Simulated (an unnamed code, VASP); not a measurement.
# Be in VASP and in the unnamed code

The input INCAR:

```
SYSTEM = Be
PREC = Accurate
ENCUT = 600
EDIFF = 1E-7
ISMEAR = 0
SIGMA = 0.1
LREAL = .False.
LASPH = .True.
NELM = 80
ALGO = Fast
ISIF = 3
LWAVE = .False.
LCHARG = .False.
GGA = PE
IBRION = 2
NSW = 80
EDIFFG = -0.01
```

File KPOINTS:

```
regular mesh
0
Gamma
  21 21 12
  0 0 0
```

POSCAR

```
Be
1.0
    2.2713217343      0.0000000000      0.0000000000
   -1.1356608671      1.9670223220      0.0000000000
    0.0000000000      0.0000000000      3.5428083780
Be
2
Direct
    0.3333333333      0.6666666667      0.2500000000
    0.6666666667      0.3333333333      0.7500000000
```

Input for the unnamed code:

```yaml
crystal:
  lattice:
    - [2.2713217343, 0.0, 0.0]
    - [-1.1356608671, 1.967022322, 0.0]
    - [0.0, 0.0, 3.542808378]
  atoms:
    - { symbol: Be, position: [0.3333333333, 0.6666666667, 0.25] }
    - { symbol: Be, position: [0.6666666667, 0.3333333333, 0.75] }
basis:
  ecutwfc: 420
kpoints:
  mp_grid: { grid: [21, 21, 12] }
hamiltonian:
  xc: pbe
scf:
  occupations: { method: gaussian, width: 0.1 }
output:
  forces: true
  stress: true
  eigenvalues: true
  write_density: true
  write_potential: true
  elf: true
  volumetric_format: npy
relax:
  adjacent_minimum: "off"
  f_tol: 0.01
  max_steps: 60
  cell: { stress_tol: 0.1 }
```

Alike in both runs: task relaxation of cell and atoms; functional PBE; k mesh 21 × 21 × 12; occupations gaussian, width 0.1 eV; no spin polarisation.

|  | VASP | unnamed code |
| --- | --- | --- |
| version | VASP 6.6.1 | unnamed code |
| potentials or method | VASP PAW PBE potentials, release 64 (Be) | scalar-relativistic, plane waves, PAW |
| plane-wave cutoff (eV) | 600 | 420 |
| valence electrons in the cell | 4 | 4 |

```tsv
	VASP	unnamed code	unnamed code less VASP
gap on the k mesh at the Fermi level, each at its own relaxed structure (eV)	none	none	-
relaxed volume (Å³/atom)	7.93	7.91	-0.019
relaxed length of the cell vector where the two differ most in proportion (Å)	2.265	2.263	-0.0019
```

A gap of «none» marks a metal or a gap that the smearing closes.

How long it took:

|  | VASP | unnamed code |
| --- | --- | --- |
| wall time | not given | 17 s |
| run on | 1 core | 1 thread |
| processor | Intel Xeon 6975P-C (Granite Rapids) | not recorded |
| launch command | `mpirun -np 1 vasp_std > vasp.out` | `dft run input.yaml --threads 1 --pin off --max-ram 1331MiB --backend cpu --events-out ev --progress --plain --runs-dir out` |

Each time is that of a single run on a host shared with other jobs, which can slow it. The unnamed code's time covers its whole relaxation, of 4 steps. The unnamed code was a development build.
